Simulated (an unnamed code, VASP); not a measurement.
## MnS in VASP and in the unnamed code

Contents of POSCAR:

```
MnS
1.0
    0.0000000000      3.0450000000      2.8000000000
    2.8000000000      0.0000000000      2.8000000000
    2.8000000000      3.0450000000      0.0000000000
Mn S
1 1
Direct
    0.0000000000      0.0000000000      0.0000000000
    0.7500000000      0.7500000000      0.7500000000
```

INCAR.step1

```
  PREC = Accurate
  ENCUT = 520
  ISMEAR = 0
  SIGMA = 0.05
  LREAL = False
  LASPH = True
  NELM = 150
  ISPIN = 2
  MAGMOM = 4.73 0.12
  LMAXMIX = 4
  NBANDS = 20
  GGA = PE
  ALGO = Normal
  EDIFF = 1E-4
  LWAVE = True
  LCHARG = False
```

File INCAR.step2:

```
  PREC = Accurate
  ENCUT = 520
  EDIFF = 1E-6
  ISMEAR = 0
  SIGMA = 0.05
  LREAL = False
  LASPH = True
  NELM = 150
  ALGO = Normal
  ISIF = 2
  LWAVE = False
  LCHARG = False
  ISPIN = 2
  MAGMOM = 4.73 0.12
  LORBIT = 11
  LMAXMIX = 4
  METAGGA = R2SCAN
  LMIXTAU = True
  NBANDS = 20
  ISTART = 1
```

KPOINTS

```
regular mesh
0
Gamma
  10 10 10
```

Input for the unnamed code:

```yaml
crystal:
  lattice:
    - [0.0, 3.045, 2.8]
    - [2.8, 0.0, 2.8]
    - [2.8, 3.045, 0.0]
  atoms:
    - { symbol: Mn, position: [0.0, 0.0, 0.0], spin: 4.73 }
    - { symbol: S, position: [0.75, 0.75, 0.75], spin: 0.12 }
basis:
  ecutwfc: 500
kpoints:
  mp_grid: { grid: [10, 10, 10] }
hamiltonian:
  xc: r2scan
scf:
  occupations: { method: gaussian, width: 0.05 }
output:
  forces: true
  stress: true
  eigenvalues: true
  populations: true
magnetization:
  spin_polarized: true
```

Change from the starting cell: strain +0.0875 x Voigt [0, 1, 0, 0, 0, 0], atoms carried along.

Alike in both runs: task single point; functional r2SCAN; k mesh 10 × 10 × 10; occupations gaussian, width 0.05 eV; collinear spin.

|  | VASP | unnamed code |
| --- | --- | --- |
| version | VASP 6.6.1 | unnamed code |
| potentials or method | VASP PAW PBE potentials, release 64 (Mn_pv, S) | scalar-relativistic, plane waves, PAW |
| plane-wave cutoff (eV) | 520 | 500 |
| valence electrons in the cell | 19 | 21 |

VASP gave:

* gap on the k mesh at the Fermi level (eV): 0.94
* least direct gap on the mesh (eV): 1.13
* pressure (GPa): -3.6
* traceless stress, the component that is largest in VASP (GPa): -1.59
* net moment per atom (μB): 2.50
* size of the moment on the site where the two differ most (μB): 4.50

Problem. Which values does the unnamed code return?

Solution. gap on the k mesh at the Fermi level (eV): 0.94; least direct gap on the mesh (eV): 1.11; pressure (GPa): -3.6; traceless stress, the component that is largest in VASP (GPa): -1.59; net moment per atom (μB): 2.50; size of the moment on the site where the two differ most (μB): 4.39.

VASP's potentials were made for PBE, not for r2SCAN. Site moments also hang on the region over which each program counts them. VASP's potentials hold 19 valence electrons a cell and the unnamed code's 21, so a difference there can come from the potentials and not from the codes. The unnamed code's warnings: stability check not made.

Run times:

- unnamed code: 58 s of wall time on 1 thread of an Arm Neoverse V1, started by `dft run input.yaml --threads 1 --pin off --max-ram 2560MiB --backend cpu --events-out ev --progress --plain --runs-dir out`.

Each time is that of a single run on a shared host, so it is rough. A run may also have computed things that aren't shown. The unnamed code was a development build.
